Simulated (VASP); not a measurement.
Crystal: YbSe2.

```xyz
3
Lattice="0.0000 3.4086 3.4086 3.4086 0.0000 3.4086 3.4086 3.4086 0.0000" Properties=species:S:1:pos:R:3 pbc="T T T"
Yb    0.0000    0.0000    0.0000
Se    1.7043    1.7043    1.7043
Se    5.1129    5.1129    5.1129
```

Base run:

| Item | Value |
| --- | --- |
| Program | VASP 6.6.1 |
| Functional | LDA |
| Potentials or basis | VASP PAW PBE potentials, release 64 (Yb, Se) |
| Cutoff | 520 eV |
| k mesh | 10 × 10 × 10 |
| Occupations | gaussian, width 0.05 eV |
| Spin | collinear spin |
| Starting moments | [0.05, 0.0, 0.0] μB |

Its results: band gap on the k mesh zero (filled and empty bands overlap); pressure -4.8 GPa; net moment 0.00 μB per cell.

Question: The run is repeated on the same cell with these changes: functional from LDA to PBEsol; further incar settings from ALGO = Normal; EDIFF = 1e-07; NBANDS = 29 to ALGO = Normal; EDIFF = 1e-06; NBANDS = 29. What comes out?

Answer: Band gap on the k mesh zero (filled and empty bands overlap); pressure -2.1 GPa; net moment -0.03 μB per cell.

Caveats: the PAW data sets were made with another functional, which shifts forces and pressure a little; spin-orbit coupling is left out, which moves the levels of the heavy elements; the cell stands under tension (at least some runs).

Wall time of the runs with 3 atoms in the input: LDA single point, 9.4 min; PBEsol single point, 12 min. They ran on one MPI rank of virtual AMD Turin. Launch command: `mpirun -np 1 vasp_std > vasp.out`. This isn't a like-for-like benchmark. The hosts were shared with other jobs.
